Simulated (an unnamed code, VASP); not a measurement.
## Si in VASP and in the unnamed code

INCAR

```
ALGO     = Normal         # electronic algorithm
DIPOL    = 0.5 0.5 0.337
EDIFF    = 1E-6           # SCF threshold, eV
ENCUT    = 520            # plane-wave cutoff, eV
GGA      = CA             # functional
IDIPOL   = 3            
ISIF     = 2              # what is computed and relaxed
ISMEAR   = 0              # smearing method
ISPIN    = 2              # spin polarisation
LASPH    = True           # aspherical terms in the spheres
LCHARG   = True           # write CHGCAR
LDIPOL   = True         
LELF     = True           # ELF
LORBIT   = 11             # projections on sites
LREAL    = False          # projectors in reciprocal space
LVACPOTAV= True         
LVHAR    = True         
LWAVE    = False          # write WAVECAR
MAGMOM   = 0 0 0 0 2      # initial moments
NBANDS   = 22             # bands
NELM     = 150            # most SCF steps
PREC     = Accurate       # precision mode
SIGMA    = 0.05           # smearing width, eV
```

Contents of KPOINTS:

```
k-points
0
Gamma
  7 7 1
```

POSCAR

```
Si
1.0
    3.8195065206      0.0000000000      0.0000000000
    0.0000000000      3.8195065206      0.0000000000
    0.0000000000      0.0000000000     21.0645252450
Si
5
Direct
    0.0000000000      0.5000000000      0.1898927203
    0.0000000000      0.0000000000      0.2540004780
    0.5000000000      0.0000000000      0.3202822601
    0.5000000000      0.5000000000      0.3828486591
    0.7500000000      0.7500000000      0.5380859579
```

Input for the unnamed code:

```yaml
crystal:
  lattice:
    - [3.8195065206, 0.0, 0.0]
    - [0.0, 3.8195065206, 0.0]
    - [0.0, 0.0, 21.064525245]
  atoms:
    - { symbol: Si, position: [0.0, 0.5, 0.1898927203] }
    - { symbol: Si, position: [0.0, 0.0, 0.254000478] }
    - { symbol: Si, position: [0.5, 0.0, 0.3202822601] }
    - { symbol: Si, position: [0.5, 0.5, 0.3828486591] }
    - { symbol: Si, position: [0.75, 0.75, 0.5380859579], spin: 2.0 }
basis:
  ecutwfc: 420
kpoints:
  mp_grid: { grid: [7, 7, 1] }
hamiltonian:
  xc: lda
  pseudopotentials: { kind: paw, paw: { folder: soft_1 } }
scf:
  occupations: { method: gaussian, width: 0.05 }
output:
  forces: true
  eigenvalues: true
  populations: true
magnetization:
  spin_polarized: true
efield:
  axis: 3
  dipole_correction: true
  ramp_width: 0.04
```

Alike in both runs: task single point; functional LDA; k mesh 7 × 7 × 1; occupations gaussian, width 0.05 eV; collinear spin.

|  | VASP | unnamed code |
| --- | --- | --- |
| version | VASP 6.6.1 | unnamed code |
| potentials or method | VASP PAW LDA potentials, release 64 (Si), cutoff 520 eV | scalar-relativistic, plane waves, PAW |
| valence electrons in the cell | 20 | 20 |

The unnamed code gave:

| Quantity | Value |
| --- | --- |
| gap on the k mesh at the Fermi level (eV) | none |
| rms of the force components (eV/Å) | 0.369 |
| net moment per atom (μB) | 0.05 |
| size of the moment on the site where the two differ most (μB) | 0.16 |
| work function, face that differs most (eV) | 4.52 |

Problem. Which values does VASP return?

Solution. gap on the k mesh at the Fermi level (eV): none; rms of the force components (eV/Å): 0.368; net moment per atom (μB): 0.04; size of the moment on the site where the two differ most (μB): 0.06; work function, face that differs most (eV): 4.53.

LDA's correlation is that of Perdew and Zunger in VASP and of Perdew and Wang (1992) in the unnamed code. Site moments also hang on the region over which each program counts them. Atom by atom the forces differ by 0.002 eV/Å (rms over components). A gap of «none» marks a metal or a gap that the smearing closes.

Run times:

- unnamed code: 49 s of wall time on 1 thread of an Arm Neoverse V1, started by `dft run input.yaml --threads 1 --pin off --max-ram 3072MiB --backend cpu --events-out ev --progress --plain --runs-dir out`.

Each run was timed once on a host shared with other jobs, which can slow it. A run may also have computed things that aren't shown. The unnamed code was a development build. These times show the scale of the cost.
